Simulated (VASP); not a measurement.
# MnB5 (P-6m2) in VASP: a series of runs, part 2 of 2

VASP 6.6.1. Earlier steps stand in the parts before.

## (3) Single point, PBE, collinear spin, ferromagnetic start

This run uses another cell than the first one, of 9.54 Å³/atom.

Contents of INCAR:

```
SYSTEM = MnB5
PREC = Accurate ; ENCUT = 500
EDIFF = 1E-6 ; ISMEAR = 0
SIGMA = 0.2 ; LREAL = .FALSE.
LASPH = .TRUE. ; NELM = 200
ALGO = Normal ; ISIF = 2
LWAVE = .FALSE. ; LCHARG = .FALSE.
ISPIN = 2 ; MAGMOM = 4 0 0 0 0 0
LORBIT = 11 ; LMAXMIX = 4
GGA = PE ; NBANDS = 27
GGA_COMPAT = .FALSE.
```

Contents of KPOINTS:

```
regular mesh
0
G
  6 6 3
  0 0 0
```

Contents of POSCAR:

```
MnB5
1.0
    3.9837615809     -0.0000000034      0.0000000000
   -1.9918807875      3.4500387334      0.0000000000
    0.0000000000      0.0000000000      4.1656750652
Mn B
1 5
Direct
    0.0000000000      0.0000000000      0.5000000000
    0.4741142323      0.5258857677      0.5000000000
    0.4741142323     -0.0517715354      0.5000000000
    1.0517715354      0.5258857677      0.5000000000
    0.6666666667      0.3333333333      0.7991519740
    0.6666666667      0.3333333333      0.2008480260
```

Potentials or basis: VASP PAW PBE potentials, release 64 (Mn_pv, B).

On the command line:

```bash
> cat potpaw_PBE.64/Mn_pv/POTCAR potpaw_PBE.64/B/POTCAR > POTCAR
> mpirun -np 1 vasp_std > vasp.out
```

OUTCAR:

```text
SYSTEM = MnB5
   PREC = Accurate
   ENCUT = 500
   EDIFF = 1E-6
   ISMEAR = 0
   LREAL = .FALSE.
   LASPH = .TRUE.
   NELM = 200
   ISIF = 2
   ISPIN = 2
   LORBIT = 11
   GGA = PE

 ion  position               nearest neighbor table
   1  0.000  0.000  0.500-   3 2.00   3 2.00   4 2.00   4 2.00   2 2.00   2 2.00   5 2.62   6 2.62
                             5 2.62   6 2.62   5 2.62   6 2.62
   2  0.474  0.526  0.500-   4 1.68   3 1.68   5 1.82   6 1.82   1 2.00   1 2.00
   3  0.474  0.948  0.500-   2 1.68   4 1.68   5 1.82   6 1.82   1 2.00   1 2.00
   4  0.052  0.526  0.500-   2 1.68   3 1.68   5 1.82   6 1.82   1 2.00   1 2.00
   5  0.667  0.333  0.799-   6 1.67   4 1.82   3 1.82   2 1.82   1 2.62   1 2.62   1 2.62
   6  0.667  0.333  0.201-   5 1.67   4 1.82   3 1.82   2 1.82   1 2.62   1 2.62   1 2.62

  LATTYP: Found a hexagonal cell.
 ALAT       =     3.9837615809
 C/A-ratio  =     1.0456637478

  Lattice vectors:

 A1 = (   3.9837615809,  -0.0000000034,   0.0000000000)
 A2 = (  -1.9918807875,   3.4500387334,   0.0000000000)
 A3 = (   0.0000000000,   0.0000000000,   4.1656750652)

Analysis of symmetry for initial positions (statically):
=====================================================================
 Subroutine PRICEL returns:
[... 1018 lines left out ...]
  external PRESSURE =       0.0298144 kB  Pullay stress =       0.0000000 kB

 VOLUME and BASIS-vectors are now :
 -----------------------------------------------------------------------------
  energy-cutoff  :      500.00
  volume of cell :       57.25
      direct lattice vectors                 reciprocal lattice vectors
     3.983761581 -0.000000003  0.000000000     0.251019038  0.144925909  0.000000000
    -1.991880787  3.450038733  0.000000000     0.000000000  0.289851818  0.000000000
     0.000000000  0.000000000  4.165675065     0.000000000  0.000000000  0.240057130

 POSITION                                       TOTAL-FORCE (eV/Angst)
 -----------------------------------------------------------------------------------
      0.00000      0.00000      2.08284         0.000000     -0.000000      0.000000
      0.84126      1.81433      2.08284        -0.001880      0.001086      0.000000
      0.00000      3.27142      2.08284        -0.000000     -0.002171     -0.000000
     -0.84126      1.81433      2.08284         0.001880      0.001086      0.000000
      1.99188      1.15001      3.32901         0.000000     -0.000000     -0.008780
      1.99188      1.15001      0.83667         0.000000     -0.000000      0.008780
 -----------------------------------------------------------------------------------
    total drift:                               -0.000000      0.000000     -0.000000

  FREE ENERGIE OF THE ION-ELECTRON SYSTEM (eV)
  ---------------------------------------------------
  free  energy   TOTEN  =       -40.6354408759 eV

  energy  without entropy=      -40.6168711349  energy(sigma->0) =      -40.62615601

 total charge

# of ion       s       p       d       tot
------------------------------------------
    1        0.350   6.436   5.360  12.146
    2        0.717   1.342   0.000   2.059
    3        0.717   1.342   0.000   2.059
    4        0.717   1.342   0.000   2.059
    5        0.704   1.143   0.000   1.847
    6        0.704   1.143   0.000   1.847
--------------------------------------------------
tot          3.909  12.747   5.360  22.015

 magnetization (x)

# of ion       s       p       d       tot
------------------------------------------
    1       -0.000  -0.000  -0.000  -0.000
    2        0.000   0.000   0.000   0.000
    3        0.000   0.000   0.000   0.000
    4        0.000   0.000   0.000   0.000
    5        0.000   0.000   0.000   0.000
    6        0.000   0.000   0.000   0.000
--------------------------------------------------
tot          0.000   0.000  -0.000  -0.000
```

OSZICAR:

```text
N       E                     dE             d eps       ncg     rms          rms(c)
DAV:   1     0.194595101230E+03    0.19460E+03   -0.14130E+04  1520   0.103E+03
DAV:   2    -0.370571063078E+02   -0.23165E+03   -0.21588E+03  1602   0.293E+02
DAV:   3    -0.496524661028E+02   -0.12595E+02   -0.12310E+02  1871   0.731E+01
DAV:   4    -0.498115865447E+02   -0.15912E+00   -0.15874E+00  1832   0.817E+00
DAV:   5    -0.498135173355E+02   -0.19308E-02   -0.19301E-02  1881   0.924E-01    0.337E+01
DAV:   6    -0.706300626257E+02   -0.20817E+02   -0.16739E+02  1649   0.983E+01    0.623E+01
DAV:   7    -0.403148763716E+02    0.30315E+02   -0.77519E+01  1753   0.986E+01    0.848E+00
DAV:   8    -0.407088644707E+02   -0.39399E+00   -0.37779E+00  1697   0.101E+01    0.479E+00
DAV:   9    -0.406463284470E+02    0.62536E-01   -0.16715E-01  1875   0.277E+00    0.331E+00
DAV:  10    -0.406329202041E+02    0.13408E-01   -0.11204E-01  1697   0.169E+00    0.912E-01
DAV:  11    -0.406343358724E+02   -0.14157E-02   -0.75087E-03  1683   0.609E-01    0.580E-01
DAV:  12    -0.406350040853E+02   -0.66821E-03   -0.89469E-04  1625   0.178E-01    0.284E-01
DAV:  13    -0.406353334357E+02   -0.32935E-03   -0.35789E-04  1747   0.132E-01    0.139E-01
DAV:  14    -0.406354268407E+02   -0.93405E-04   -0.12993E-04  1646   0.576E-02    0.206E-02
DAV:  15    -0.406354364577E+02   -0.96169E-05   -0.13505E-05  1807   0.197E-02    0.961E-03
DAV:  16    -0.406354400737E+02   -0.36160E-05   -0.41798E-06  1641   0.114E-02    0.536E-03
DAV:  17    -0.406354408759E+02   -0.80220E-06   -0.74763E-07  1327   0.466E-03
   1 F= -.40635441E+02 E0= -.40626156E+02  d E =-.185697E-01  mag=    -0.0000
```

stdout:

```text
POSCAR found type information on POSCAR MnB
 POSCAR found :  2 types and       6 ions
 scaLAPACK will be used
 LDA part: xc-table for (Slater+PW92), standard interpolation
 POSCAR, INCAR and KPOINTS ok, starting setup
 FFT: planning ... GRIDC
 FFT: planning ... GRID_SOFT
 FFT: planning ... GRID
 WAVECAR not read
 entering main loop
```

It took 80 s on 1 thread of Intel Xeon 8481C, shared host; peak memory 0.19 GiB.

What came out:

| Quantity | Value |
| --- | --- |
| Free energy | -40.6354 eV |
| Pressure | 0.0 GPa |
| Largest force | 0.009 eV/Å |
| Band gap on the k mesh | 0.04 eV (least direct gap 0.14 eV) |
| Net moment | 0.00 μB per cell |
| Valence electrons inside the program's atomic spheres | Mn 12.15; B 2.06, 1.85 (each value once) |

Forces on the atoms (eV/Å):
```
Mn   0.000  0.000  0.000
B   -0.002  0.001  0.000
B    0.000 -0.002  0.000
B    0.002  0.001  0.000
B    0.000  0.000 -0.009
B    0.000  0.000  0.009
```

Stress tensor (GPa, compression positive):
```
 0.20  0.00  0.00
 0.00  0.20  0.00
 0.00  0.00 -0.38
```

Caveat: the k points lie up to 0.50 Å⁻¹ apart; the smearing spreads over this small gap; the moments typed at the start vanished in this run. A k mesh can miss the band edges.

## (4) Single point, PBE, collinear spin, ferromagnetic start

Contents of INCAR:

```
PREC     = Accurate       # precision mode
ENCUT    = 500            # plane-wave cutoff, eV
EDIFF    = 1E-6           # SCF threshold, eV
ISMEAR   = 0              # smearing method
SIGMA    = 0.1            # smearing width, eV
LREAL    = F              # projectors in reciprocal space
LASPH    = T              # aspherical terms in the spheres
NELM     = 200            # most SCF steps
ALGO     = Normal         # electronic algorithm
ISIF     = 2              # what is computed and relaxed
LWAVE    = F              # write WAVECAR
LCHARG   = F              # write CHGCAR
ISPIN    = 2              # spin polarisation
MAGMOM   = 2.11 0 0 0 0 0 # initial moments
LORBIT   = 11             # projections on sites
LMAXMIX  = 4              # l up to which the mixer works
GGA      = PE             # functional
NBANDS   = 27             # bands
GGA_COMPAT= F
```

Contents of KPOINTS:

```
Automatic mesh
0
Gamma
  6 6 4
```

Contents of POSCAR:

```
MnB5
1.0
    2.9339145054      0.0000000000      0.0000000000
   -1.4669572527      2.5408444942      0.0000000000
    0.0000000000      0.0000000000      6.0524256789
Mn B
1 5
Direct
    0.0000000000      0.0000000000      0.0000000000
    0.3333333333      0.6666666667      0.5000000000
    0.3333333333      0.6666666667      0.7643534097
    0.3333333333      0.6666666667      0.2356465903
    0.6666666667      0.3333333333      0.7173015985
    0.6666666667      0.3333333333      0.2826984015
```

On the command line:

```bash
> cat potpaw_PBE.64/Mn_pv/POTCAR potpaw_PBE.64/B/POTCAR > POTCAR
> mpirun -np 1 vasp_std > vasp.out
```

It took 50 s on 1 thread of Intel Xeon 8481C, shared host; peak memory 0.2 GiB.

It converged, with:

- Free energy: -41.7594 eV
- Pressure: 0.2 GPa
- Largest force: 0.062 eV/Å
- Net moment: 2.06 μB per cell
- Site moments: Mn +2.04; B +0.02, -0.04 (each value once) μB
- Valence electrons inside the program's atomic spheres: Mn 11.84; B 1.86, 2.18, 1.89 (each value once)

Forces on the atoms (eV/Å):
```
Mn   0.000  0.000  0.000
B    0.000  0.000  0.000
B    0.000  0.000  0.062
B    0.000  0.000 -0.062
B    0.000  0.000 -0.044
B    0.000  0.000  0.044
```

Stress tensor (GPa, compression positive):
```
0.24 0.00 0.00
0.00 0.24 0.00
0.00 0.00 0.14
```

Levels at points of the mesh, in eV from the Fermi level:
Spin up:
| k point | band 11 | band 12 | band 13 | band 14 | band 15 | band 16 | band 17 | band 18 | band 19 | band 20 |
| --- | --- | --- | --- | --- | --- | --- | --- | --- | --- | --- |
| (0.00, 0.00, 0.00) | -1.88 | -1.88 | -0.36 | -0.36 | -0.06 | -0.06 | 3.85 | 4.99 | 4.99 | 6.36 |
| (0.50, 0.00, 0.00) | -4.31 | -3.68 | -2.36 | -0.85 | 0.26 | 0.48 | 2.33 | 3.91 | 4.23 | 4.31 |
| (0.00, 0.00, 0.50) | -1.97 | -1.97 | -1.36 | -1.36 | 1.03 | 1.03 | 5.35 | 5.35 | 5.47 | 6.57 |
| (0.50, 0.00, 0.50) | -3.03 | -3.03 | -2.03 | -0.84 | -0.79 | -0.55 | 1.89 | 2.47 | 4.07 | 5.66 |
Spin down:
```
           k point  band 10  band 11  band 12  band 13  band 14  band 15  band 16  band 17
(0.00, 0.00, 0.00)    -1.73    -0.37    -0.37     0.13     0.13     0.71     0.71     4.30
(0.50, 0.00, 0.00)    -4.25    -3.82    -3.14    -1.15     1.32     1.88     2.02     3.00
(0.00, 0.00, 0.50)    -1.47    -1.47    -0.77    -0.14    -0.14     1.89     1.89     5.45
(0.50, 0.00, 0.50)    -4.63    -2.99    -2.12    -1.99     0.60     1.04     1.33     3.18
```

Caveat: the k points lie up to 0.41 Å⁻¹ apart; a cell with one magnetic atom can't hold antiferromagnetic order, which such compounds often take.
